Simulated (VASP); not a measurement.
# Ta2CN4 (P-4m2) in VASP: single point with PBE

Aim: the single point of Ta2CN4 with PBE.

Everything below comes from runs of VASP 6.6.1. Logs are shortened: lines on timing, memory, paths and dates and some standing lists are left out, and cuts for length are marked.

### Step 1. The cell of the first run

The structure is tetragonal, space group P-4m2 (No. 115). Conventional cell: a = 3.531 Å, b = 3.531 Å, c = 5.510 Å, α = 90.00°, β = 90.00°, γ = 90.00°. Ta (site symmetry 2mm) has 9 N at 2.08 to 2.76 Å and 2 C at 2.42 Å within 2.8 Å. C (site symmetry -4m2) has 4 N at 1.83 Å and 4 Ta at 2.42 Å within 2.5 Å. Within 2.9 Å of N (site symmetry -4m2) lie 4 Ta at 2.08 Å and 8 N at 2.50 to 2.89 Å and 2 C at 2.75 Å. N (site symmetry -4m2) has 4 Ta at 2.08 Å and 8 N at 2.50 to 2.89 Å within 2.9 Å. Within 2.4 Å of N (site symmetry 2mm) lie 2 C at 1.83 Å and 1 Ta at 2.13 Å.

The cell was generated, and may not be a known phase.

### Step 2. Single point, PBE

The input, INCAR:

```
PREC     = Accurate       # precision mode
ENCUT    = 600            # plane-wave cutoff, eV
EDIFF    = 1E-6           # SCF threshold, eV
ISMEAR   = 0              # smearing method
SIGMA    = 0.15           # smearing width, eV
LREAL    = F              # projectors in reciprocal space
LASPH    = T              # aspherical terms in the spheres
NELM     = 120            # most SCF steps
ALGO     = Normal         # electronic algorithm
ISIF     = 2              # what is computed and relaxed
LWAVE    = F              # write WAVECAR
LCHARG   = F              # write CHGCAR
GGA      = PE             # functional
NBANDS   = 32             # bands
GGA_COMPAT= F
```

The input, KPOINTS:

```
Automatic mesh
0
Gamma
  4 4 2
```

The input, POSCAR:

```
Ta2CN4
1.0
    3.5310552919      0.0000000000      0.0000000000
    0.0000000000      3.5310552919      0.0000000000
    0.0000000000      0.0000000000      5.5095464346
Ta C N
2 1 4
Direct
    0.5000000000      0.0000000000      0.8003894423
    0.0000000000      0.5000000000      0.1996105577
    0.5000000000      0.5000000000      0.5000000000
    0.5000000000      0.5000000000      0.0000000000
    0.0000000000      0.0000000000      0.0000000000
    0.5000000000      0.0000000000      0.4146735634
    0.0000000000      0.5000000000      0.5853264366
```

Potentials or basis: VASP PAW PBE potentials, release 64 (Ta_pv, C, N).

Run with:

```sh
$ cat potpaw_PBE.64/Ta_pv/POTCAR potpaw_PBE.64/C/POTCAR potpaw_PBE.64/N/POTCAR > POTCAR
$ mpirun -np 1 vasp_std > vasp.out
```

OUTCAR:

```text
PREC = Accurate
   ENCUT = 600
   EDIFF = 1E-6
   ISMEAR = 0
   LREAL = F
   LASPH = T
   NELM = 120
   ISIF = 2
   GGA = PE

 ion  position               nearest neighbor table
   1  0.500  0.000  0.800-   4 2.08   5 2.08   4 2.08   5 2.08   6 2.13   3 2.42   3 2.42   2 3.33
                             2 3.33   2 3.33   2 3.33
   2  0.000  0.500  0.200-   4 2.08   5 2.08   5 2.08   4 2.08   7 2.13   3 2.42   3 2.42   1 3.33
                             1 3.33   1 3.33   1 3.33
   3  0.500  0.500  0.500-   6 1.83   7 1.83   6 1.83   7 1.83   1 2.42   1 2.42   2 2.42   2 2.42

   4  0.500  0.500  0.000-   1 2.08   2 2.08   1 2.08   2 2.08
   5  0.000  0.000  0.000-   1 2.08   2 2.08   2 2.08   1 2.08
   6  0.500  0.000  0.415-   3 1.83   3 1.83   1 2.13
   7  0.000  0.500  0.585-   3 1.83   3 1.83   2 2.13

  LATTYP: Found a simple tetragonal cell.
 ALAT       =     3.5310552919
 C/A-ratio  =     1.5603115724

  Lattice vectors:

 A1 = (   3.5310552919,   0.0000000000,   0.0000000000)
 A2 = (   0.0000000000,   3.5310552919,   0.0000000000)
 A3 = (   0.0000000000,   0.0000000000,   5.5095464346)

Analysis of symmetry for initial positions (statically):
=====================================================================
 Subroutine PRICEL returns:
 Original cell was already a primitive cell.

 Routine SETGRP: Setting up the symmetry group for a
 simple tetragonal supercell.

 Subroutine GETGRP returns: Found  8 space group operations
 (whereof  8 operations were pure point group operations)
 out of a pool of 16 trial point group operations.

The static configuration has the point symmetry D_2d.

Analysis of symmetry for dynamics (positions and initial velocities):
=====================================================================
 Subroutine PRICEL returns:
 Original cell was already a primitive cell.

 Routine SETGRP: Setting up the symmetry group for a
 simple tetragonal supercell.

 Subroutine GETGRP returns: Found  8 space group operations
 (whereof  8 operations were pure point group operations)
 out of a pool of 16 trial point group operations.

The dynamic configuration has the point symmetry D_2d.

 Subroutine INISYM returns: Found  8 space group operations
 (whereof  8 operations are pure point group operations),
 and found     1 'primitive' translations

----------------------------------------------------------------------------------------

                                     Primitive cell

[... 85 lines left out ...]
   ENCUT  =  600.0 eV  44.10 Ry    6.64 a.u.   7.05  7.05 11.00*2*pi/ulx,y,z
   NELM   =    120;   NELMIN=  2; NELMDL= -5     # of ELM steps
   EDIFF  = 0.1E-05   stopping-criterion for ELM
   LREAL  =      F    real-space projection
[... 7 lines left out ...]
   TEBEG  =    0.0;   TEEND  =   0.0 temperature during run
   PSTRESS=    0.0 pullay stress
   NELECT =      46.0000    total number of electrons
   NUPDOWN=      -1.0000    fix difference up-down
   EMIN   =  10.00;   EMAX   =-10.00  energy-range for DOS
   EFERMI =   0.00;   METHOD = LEGACY
   ISMEAR =     0;   SIGMA  =   0.15  broadening in eV -4-tet -1-fermi 0-gaus
   EFERMI_NEDOS =   21; number of points for ismear=-14 and -15
   IALGO  =     38    algorithm
   IMIX   =      4    mixing-type and parameters
     AMIX     =   0.40;   BMIX     =  1.00
     AMIX_MAG =   1.60;   BMIX_MAG =  1.00
  volume/ion in A,a.u.               =       9.81        66.23
  Fermi-wavevector in a.u.,A,eV,Ry     =   1.432251  2.706562 27.910217  2.051343
  Thomas-Fermi vector in A             =   2.551899
   LORBIT       =      0    0 simple, 1 ext, 2 COOP (PROOUT), +10 PAW based schemes
   GGA     = PE    functional components
   LHFCALC =     F    Hartree Fock is set to
   AEXX    =    0.0000 exact exchange contribution
   IVDW    =     0    specifies the selected vdW correction
   LEPSILON=     F    determine dielectric tensor
   LRPA    =     F    only Hartree local field effects (RPA)
 non-spin polarized calculation
 Gauss-broadening in eV      SIGMA  =   0.15
  energy-cutoff  :      600.00
  volume of cell :       68.69
 maximum number of plane-waves:      2308
   NGX = 15   NGY = 15   NGZ = 23

 number of electron      46.0000003 magnetization

 Free energy of the ion-electron system (eV)
  ---------------------------------------------------
  ext. energy  EPLUGINS =         0.00000000
  ---------------------------------------------------
  free energy    TOTEN  =       -64.00972282 eV

  energy without entropy =      -63.99047571  energy(sigma->0) =      -64.00009927

 E-fermi :   6.3830     XC(G=0): -12.5748

 val. band max:        6.3318123573   @ k =   0.5000   0.2500   0.0000
 cond. band min:       6.4035593482   @ k =   0.5000   0.5000   0.0000
 fundamental gap:      0.0717469909
 Fermi energy:         6.3829941175

 k-point     1 :       0.0000    0.0000    0.0000
  band No.  band energies     occupation
      1     -28.9148      2.00000
      2     -28.8217      2.00000
      3     -28.8217      2.00000
      4     -28.7002      2.00000
      5     -28.7002      2.00000
      6     -28.6487      2.00000
[... 409 lines left out ...]
     31      11.3574      0.00000
     32      11.3574      0.00000

------------------------ aborting loop because EDIFF is reached ----------------------------------------

  FORCE on cell =-STRESS in cart. coord.  units (eV):
  Direction    XX          YY          ZZ          XY          YZ          ZX
  --------------------------------------------------------------------------------------
  -------------------------------------------------------------------------------------
  Total        0.1328968      0.1328968      0.3151197      0.0000000      0.0000000      0.0000000
  in kB        3.0995624      3.0995624      7.3495575      0.0000000      0.0000000      0.0000000
  external PRESSURE =       4.5162274 kB  Pullay stress =       0.0000000 kB

 VOLUME and BASIS-vectors are now :
 -----------------------------------------------------------------------------
  energy-cutoff  :      600.00
  volume of cell :       68.69
      direct lattice vectors                 reciprocal lattice vectors
     3.531055292  0.000000000  0.000000000     0.283201456  0.000000000  0.000000000
     0.000000000  3.531055292  0.000000000     0.000000000  0.283201456  0.000000000
     0.000000000  0.000000000  5.509546435     0.000000000  0.000000000  0.181503144

 POSITION                                       TOTAL-FORCE (eV/Angst)
 -----------------------------------------------------------------------------------
      1.76553      0.00000      4.40978        -0.000000      0.000000     -0.006523
      0.00000      1.76553      1.09976        -0.000000      0.000000      0.006523
      1.76553      1.76553      2.75477        -0.000000     -0.000000      0.000000
      1.76553      1.76553      0.00000        -0.000000      0.000000      0.000000
      0.00000      0.00000      0.00000        -0.000000      0.000000      0.000000
      1.76553      0.00000      2.28466         0.000000     -0.000000     -0.010421
      0.00000      1.76553      3.22488        -0.000000      0.000000      0.010421
 -----------------------------------------------------------------------------------
    total drift:                                0.000000      0.000000      0.000000

  FREE ENERGIE OF THE ION-ELECTRON SYSTEM (eV)
  ---------------------------------------------------
  free  energy   TOTEN  =       -64.0097228243 eV

  energy  without entropy=      -63.9904757136  energy(sigma->0) =      -64.00009927
```

OSZICAR:

```text
N       E                     dE             d eps       ncg     rms          rms(c)
DAV:   1     0.395768877680E+03    0.39577E+03   -0.27169E+04   768   0.165E+03
DAV:   2    -0.473059039310E+02   -0.44307E+03   -0.41871E+03   912   0.451E+02
DAV:   3    -0.757607240917E+02   -0.28455E+02   -0.27734E+02   992   0.109E+02
DAV:   4    -0.762272522999E+02   -0.46653E+00   -0.46555E+00   944   0.141E+01
DAV:   5    -0.762363984899E+02   -0.91462E-02   -0.91431E-02  1016   0.166E+00    0.394E+01
DAV:   6    -0.644149459723E+02    0.11821E+02   -0.62651E+01  1024   0.436E+01    0.135E+01
DAV:   7    -0.640930495542E+02    0.32190E+00   -0.47930E+00  1016   0.121E+01    0.993E+00
DAV:   8    -0.640428891514E+02    0.50160E-01   -0.61771E-01  1032   0.511E+00    0.122E+00
DAV:   9    -0.640098381189E+02    0.33051E-01   -0.15446E-01  1064   0.262E+00    0.417E-01
DAV:  10    -0.640096926004E+02    0.14552E-03   -0.19944E-02   984   0.775E-01    0.272E-01
DAV:  11    -0.640097553380E+02   -0.62738E-04   -0.23412E-03  1056   0.295E-01    0.150E-01
DAV:  12    -0.640097250831E+02    0.30255E-04   -0.56201E-04  1016   0.166E-01    0.279E-02
DAV:  13    -0.640097241445E+02    0.93861E-06   -0.66471E-05  1048   0.498E-02    0.218E-02
DAV:  14    -0.640097232283E+02    0.91628E-06   -0.10355E-05  1016   0.187E-02    0.600E-03
DAV:  15    -0.640097228243E+02    0.40399E-06   -0.11282E-06   656   0.823E-03
   1 F= -.64009723E+02 E0= -.64000099E+02  d E =-.192471E-01
```

stdout:

```text
POSCAR found type information on POSCAR TaC N
 POSCAR found :  3 types and       7 ions
 scaLAPACK will be used
 LDA part: xc-table for (Slater+PW92), standard interpolation
 POSCAR, INCAR and KPOINTS ok, starting setup
 FFT: planning ... GRIDC
 FFT: planning ... GRID_SOFT
 FFT: planning ... GRID
 WAVECAR not read
 entering main loop
```

It took 49 s on 1 thread of Intel Xeon 8481C, shared host; peak memory 0.2 GiB.

Results:

```
Free energy            : -64.0097 eV
Pressure               : 0.5 GPa
Largest force          : 0.010 eV/Å
Band gap on the k mesh : zero (bands 23 and 24 overlap by 1.25 eV)
```

Forces on the atoms (eV/Å):
```
Ta   0.000  0.000 -0.007
Ta   0.000  0.000  0.007
C    0.000  0.000  0.000
N    0.000  0.000  0.000
N    0.000  0.000  0.000
N    0.000  0.000 -0.010
N    0.000  0.000  0.010
```

Stress tensor (GPa, compression positive):
```
0.31 0.00 0.00
0.00 0.31 0.00
0.00 0.00 0.73
```

Caveat: the k points lie up to 0.57 Å⁻¹ apart, too coarse for converged energies and pressures of a metal; spin-orbit coupling is left out, which moves the levels of the heavy elements.

The gap in the log of VASP goes by the Fermi energy; the results here count the filled bands.